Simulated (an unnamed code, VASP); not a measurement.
## LiF: VASP beside the unnamed code

```
Li F
1.0
     5.39356    0.00000    0.00000
     0.00000    5.39356    0.00000
     0.00000    0.00000   23.80000
Li F
4 4
Direct
  0.25000 0.25000 0.29412
  0.25000 0.75000 0.29412
  0.75000 0.25000 0.29412
  0.75000 0.75000 0.29412
  0.00000 0.00000 0.29412
  0.00000 0.50000 0.29412
  0.50000 0.00000 0.29412
  0.50000 0.50000 0.29412
```

Alike in both runs: task single point; functional PBE; k mesh 4 × 4 × 1; occupations gaussian, width 0.1 eV; no spin polarisation.

|  | VASP | unnamed code |
| --- | --- | --- |
| version | VASP 6.6.1 | unnamed code |
| potentials or method | VASP PAW PBE potentials, release 64 (Li_sv, F) | scalar-relativistic, plane waves, PAW |
| plane-wave cutoff (eV) | 520 | 420 |
| valence electrons in the cell | 40 | 40 |

```csv
,VASP,unnamed code,unnamed code less VASP
gap on the k mesh at the Fermi level (eV),6.23,6.23,-0.001
least direct gap on the mesh (eV),6.23,6.23,-0.001
```

Noted on VASP's run: the cutoff is under 1.25 times that of the potentials, so the pressure is a little rough.

Run times:

|  | VASP | unnamed code |
| --- | --- | --- |
| wall time | not given | 6.5 s |
| run on | 1 core | 1 thread |
| processor | Intel Xeon Platinum 8259CL (Skylake/Cascade Lake) | Arm Neoverse V2 |
| launch command | `mpirun -np 1 vasp_std > vasp.out` | `dft run input.yaml --threads 1 --pin off --max-ram 2048MiB --backend cpu --events-out ev --progress --plain --runs-dir out` |

Each time is that of a single run on a shared host, so it is rough. A run may also have computed things that aren't shown. The unnamed code was a development build.
